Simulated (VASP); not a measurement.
# CaS (Fm-3m) in VASP: settings compared, part 2 of 2

VASP 6.6.1.

**4. Single point, PBE**

INCAR

```
SYSTEM = CaS
PREC = Accurate
ENCUT = 500
EDIFF = 1E-6
ISMEAR = 1
SIGMA = 0.005
LREAL = .False.
LASPH = .True.
NELM = 120
ALGO = Normal
ISIF = 2
LWAVE = .False.
LCHARG = .False.
GGA = PE
NBANDS = 15
GGA_COMPAT = .False.
```

KPOINTS

```
Automatic mesh
0
Gamma
  7 7 7
  0 0 0
```

POSCAR

```
CaS
1.0
    0.0000000000      2.8430000000      2.8430000000
    2.8430000000      0.0000000000      2.8430000000
    2.8430000000      2.8430000000      0.0000000000
Ca S
1 1
Direct
    0.0000000000      0.0000000000      0.0000000000
    0.5000000000      0.5000000000      0.5000000000
```

Potentials or basis: VASP PAW PBE potentials, release 64 (Ca_sv, S).

Run with:

```console
$ cat potpaw_PBE.64/Ca_sv/POTCAR potpaw_PBE.64/S/POTCAR > POTCAR
$ mpirun -np 1 vasp_std > vasp.out
```

OUTCAR:

```text
SYSTEM = CaS
   PREC = Accurate
   ENCUT = 500
   EDIFF = 1E-6
   ISMEAR = 1
   LREAL = .False.
   LASPH = .True.
   NELM = 120
   ISIF = 2
   GGA = PE

 ion  position               nearest neighbor table
   1  0.000  0.000  0.000-   2 2.84   2 2.84   2 2.84   2 2.84   2 2.84   2 2.84
   2  0.500  0.500  0.500-   1 2.84   1 2.84   1 2.84   1 2.84   1 2.84   1 2.84

  LATTYP: Found a face centered cubic cell.
 ALAT       =     5.6860000000

  Lattice vectors:

 A1 = (   0.0000000000,   2.8430000000,   2.8430000000)
 A2 = (   2.8430000000,   0.0000000000,   2.8430000000)
[... 540 lines left out ...]

  FORCE on cell =-STRESS in cart. coord.  units (eV):
  Direction    XX          YY          ZZ          XY          YZ          ZX
  --------------------------------------------------------------------------------------
  -------------------------------------------------------------------------------------
  Total        0.2725971      0.2725971      0.2725971     -0.0000000      0.0000000     -0.0000000
  in kB        9.5032288      9.5032288      9.5032288     -0.0000000      0.0000000     -0.0000000
  external PRESSURE =       9.5032288 kB  Pullay stress =       0.0000000 kB

 VOLUME and BASIS-vectors are now :
 -----------------------------------------------------------------------------
  energy-cutoff  :      500.00
  volume of cell :       45.96
      direct lattice vectors                 reciprocal lattice vectors
     0.000000000  2.843000000  2.843000000    -0.175870559  0.175870559  0.175870559
     2.843000000  0.000000000  2.843000000     0.175870559 -0.175870559  0.175870559
     2.843000000  2.843000000  0.000000000     0.175870559  0.175870559 -0.175870559

 POSITION                                       TOTAL-FORCE (eV/Angst)
 -----------------------------------------------------------------------------------
      0.00000      0.00000      0.00000        -0.000000      0.000000     -0.000000
      2.84300      2.84300      2.84300         0.000000     -0.000000      0.000000
 -----------------------------------------------------------------------------------
    total drift:                               -0.000000      0.000000      0.000000

  FREE ENERGIE OF THE ION-ELECTRON SYSTEM (eV)
  ---------------------------------------------------
  free  energy   TOTEN  =       -10.3624155235 eV

  energy  without entropy=      -10.3624180590  energy(sigma->0) =      -10.36241637
```

It took 29 s on 1 thread of Intel Xeon 8259CL, shared host; peak memory 0.17 GiB.

Results:

```yaml
Free_energy: -10.3624 eV
Pressure: 1.0 GPa
Band_gap_on_the_k_mesh: 2.41 eV (least direct gap 3.20 eV)
```

Levels at points of the mesh, in eV from the valence-band top:
```csv
k point,band 6,band 7,band 8,band 9,band 10,band 11
"(0.00, 0.00, 0.00)",0.00,0.00,0.00,4.16,4.16,4.16
```

Caveat: an odd mesh through Γ misses points on the zone boundary, where band edges can lie.

**5. Single point, r2SCAN**

POSCAR is that of step 4.

INCAR.step1

```
SYSTEM = CaS
ALGO     = Normal         ! electronic algorithm
EDIFF    = 1E-5           ! SCF threshold, eV
ENCUT    = 550            ! plane-wave cutoff, eV
GGA      = PE             ! functional
GGA_COMPAT= .FALSE.      
ISMEAR   = 0              ! smearing method
LASPH    = .TRUE.         ! aspherical terms in the spheres
LCHARG   = .FALSE.        ! write CHGCAR
LREAL    = .FALSE.        ! projectors in reciprocal space
LWAVE    = .TRUE.         ! write WAVECAR
NBANDS   = 15             ! bands
NELM     = 120            ! most SCF steps
PREC     = Accurate       ! precision mode
SIGMA    = 0.05           ! smearing width, eV
```

INCAR.step2

```
SYSTEM = CaS
ALGO     = Normal         ! electronic algorithm
EDIFF    = 1E-6           ! SCF threshold, eV
ENCUT    = 550            ! plane-wave cutoff, eV
GGA_COMPAT= .FALSE.      
ISIF     = 2              ! what is computed and relaxed
ISMEAR   = 0              ! smearing method
ISTART   = 1            
LASPH    = .TRUE.         ! aspherical terms in the spheres
LCHARG   = .FALSE.        ! write CHGCAR
LMIXTAU  = .TRUE.       
LREAL    = .FALSE.        ! projectors in reciprocal space
LWAVE    = .FALSE.        ! write WAVECAR
METAGGA  = R2SCAN         ! meta-GGA
NBANDS   = 15             ! bands
NELM     = 120            ! most SCF steps
PREC     = Accurate       ! precision mode
SIGMA    = 0.05           ! smearing width, eV
```

KPOINTS

```
k-points
0
G
  7 7 7
  0 0 0
```

Run with:

```console
$ cat potpaw_PBE.64/Ca_sv/POTCAR potpaw_PBE.64/S/POTCAR > POTCAR
$ cp INCAR.step1 INCAR
$ mpirun -np 1 vasp_std > vasp.out
$ cp INCAR.step2 INCAR
$ mpirun -np 1 vasp_std > vasp.out
```

It took 1.9 min on 1 thread of Intel Xeon 8259CL, shared host; peak memory 0.19 GiB.

The run converged. Its results:

* Free energy: -19.9413 eV
* Pressure: 0.6 GPa
* Band gap on the k mesh: 2.86 eV (least direct gap 3.67 eV)

Levels at points of the mesh, in eV from the valence-band top:
| k point | band 6 | band 7 | band 8 | band 9 | band 10 | band 11 |
| --- | --- | --- | --- | --- | --- | --- |
| (0.00, 0.00, 0.00) | 0.00 | 0.00 | 0.00 | 4.67 | 4.67 | 4.67 |

Caveat: the PAW data sets were made with another functional, which shifts forces and pressure a little; an odd mesh through Γ misses points on the zone boundary, where band edges can lie.

**6. Single point, r2SCAN**

POSCAR is that of step 5.

INCAR.step1

```
PREC = Accurate
ENCUT = 550
ISMEAR = 0
SIGMA = 0.05
LREAL = False
LASPH = True
NELM = 120
NBANDS = 15
GGA = PE
ALGO = Normal
EDIFF = 1E-5
LWAVE = True
LCHARG = False
GGA_COMPAT = False
```

INCAR.step2

```
PREC = Accurate
ENCUT = 550
EDIFF = 1E-6
ISMEAR = 0
SIGMA = 0.05
LREAL = False
LASPH = True
NELM = 120
ALGO = Normal
ISIF = 2
LWAVE = False
LCHARG = True
METAGGA = R2SCAN
LMIXTAU = True
LELF = True
LVHAR = True
NBANDS = 15
ISTART = 1
GGA_COMPAT = False
```

KPOINTS

```
Automatic mesh
0
Gamma
  7 7 7
```

Potentials or basis: VASP PAW PBE potentials, release 64 (Ca_sv, S).

Run with:

```console
$ cat potpaw_PBE.64/Ca_sv/POTCAR potpaw_PBE.64/S/POTCAR > POTCAR
$ cp INCAR.step1 INCAR
$ mpirun -np 1 vasp_std > vasp.out
$ cp INCAR.step2 INCAR
$ mpirun -np 1 vasp_std > vasp.out
```

It took 2 min on 1 thread of Intel Xeon 8259CL, shared host; peak memory 0.19 GiB.

It converged, with:

| Item | Value |
| --- | --- |
| Free energy | -19.9413 eV |
| Pressure | 0.6 GPa |
| Band gap on the k mesh | 2.86 eV (least direct gap 3.67 eV) |

Levels at points of the mesh, in eV from the valence-band top:
| k point | band 4 | band 5 | band 6 | band 7 | band 8 | band 9 | band 10 | band 11 | band 12 | band 13 |
| --- | --- | --- | --- | --- | --- | --- | --- | --- | --- | --- |
| (0.00, 0.00, 0.00) | -20.80 | -11.81 | 0.00 | 0.00 | 0.00 | 4.67 | 4.67 | 4.67 | 4.96 | 5.31 |

Caveat: the PAW data sets were made with another functional, which shifts forces and pressure a little; an odd mesh through Γ misses points on the zone boundary, where band edges can lie. r2SCAN opens gaps a little over a GGA but as a rule still falls short of measured ones.

**7. Summary**

```csv
level,cutoff (eV),smearing,gap on the mesh (eV),pressure (GPa)
PBE,500,methfessel-paxton 0.025 eV,2.41,0.9
PBE,500,methfessel-paxton 0.01 eV,2.41,1.0
PBE,500,methfessel-paxton 0.005 eV,2.41,1.0
r2SCAN,550,gaussian 0.05 eV,2.86,0.6
```

Alike in all rows: task single point; potentials or basis VASP PAW PBE potentials, release 64 (Ca_sv, S); no spin polarisation; cell as given; k mesh 7 × 7 × 7.

On the cell as given the gap runs from 2.41 eV (PBE) to 2.86 eV (r2SCAN). The pressure there spans 0.6 GPa (r2SCAN) to 1.0 GPa (PBE); a positive pressure means that this level wants a larger cell, a negative one a smaller.

Caveats: an odd mesh through Γ misses points on the zone boundary, where band edges can lie; the PAW data sets were made with another functional, which shifts forces and pressure a little (at least some runs).

Absolute energies hang on the potentials; compare differences alone.
